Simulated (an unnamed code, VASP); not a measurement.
# One calculation of Hf, two programs

INCAR

```
  PREC = Accurate
  ENCUT = 500
  EDIFF = 1E-6
  ISMEAR = -1
  SIGMA = 0.05
  LREAL = F
  LASPH = T
  NELM = 120
  ALGO = Normal
  ISIF = 2
  LWAVE = F
  LCHARG = F
  GGA = PS
  NBANDS = 17
  GGA_COMPAT = F
```

File KPOINTS:

```
regular mesh
0
Gamma
  10 10 5
```

Contents of POSCAR:

```
Hf
1.0
    3.2606340000      0.0000000000      0.0000000000
   -1.6303170000      2.8237918765      0.0000000000
    0.0000000000      0.0000000000      5.0578000000
Hf
2
Direct
    0.6666666667      0.3333333333      0.7500000000
    0.3333333333      0.6666666667      0.2500000000
```

input.yaml

```yaml
crystal:
  lattice:
    - [3.260634, 0.0, 0.0]
    - [-1.630317, 2.8237918765, 0.0]
    - [0.0, 0.0, 5.0578]
  atoms:
    - { symbol: Hf, position: [0.6666666667, 0.3333333333, 0.75] }
    - { symbol: Hf, position: [0.3333333333, 0.6666666667, 0.25] }
kpoints:
  mp_grid: { grid: [10, 10, 5] }
scf:
  occupations: { method: fermi_dirac, width: 0.05 }
hamiltonian:
  xc: pbesol
  pseudopotentials: { kind: all_electron, lapw: { basis_error: 0.001 } }
output:
  forces: true
  stress: true
  eigenvalues: true
```

Change from the starting cell: strain_xy = 0.02.

Alike in both runs: task single point; functional PBEsol; k mesh 10 × 10 × 5; occupations fermi-dirac, width 0.05 eV; no spin polarisation.

|  | VASP | unnamed code |
| --- | --- | --- |
| version | VASP 6.6.1 | unnamed code |
| potentials or method | VASP PAW PBE potentials, release 64 (Hf_pv), cutoff 500 eV | all-electron LAPW, scalar-relativistic |

The unnamed code gave:

```
gap on the k mesh at the Fermi level (eV)                     : none
pressure (GPa)                                                : -7.5
traceless stress, the component that is largest in VASP (GPa) : 1.14
```

**Question.** Which values does VASP return?

**Answer.** gap on the k mesh at the Fermi level (eV): none; pressure (GPa): -7.9; traceless stress, the component that is largest in VASP (GPa): 1.08.

VASP's potentials were made for PBE, not for PBEsol. A gap of «none» marks a metal or a gap that the smearing closes. The unnamed code ran all-electron here, and VASP with PAW potentials.

Spin-orbit coupling is off throughout.

Run times:

|  | VASP | unnamed code |
| --- | --- | --- |
| wall time | not given | 16 s |
| run on | 1 core | 1 thread |
| processor | Intel Xeon 8259CL | Arm Neoverse V1 |
| launch command | `mpirun -np 1 vasp_std > vasp.out` | `dft run input.yaml --threads 1 --pin off --max-ram 3072MiB --backend cpu --events-out ev --progress --plain --runs-dir out` |

Each time is that of a single run on a host shared with other jobs, which can slow it. A run may also have computed things that aren't shown. The unnamed code was a development build. These times show the scale of the cost.
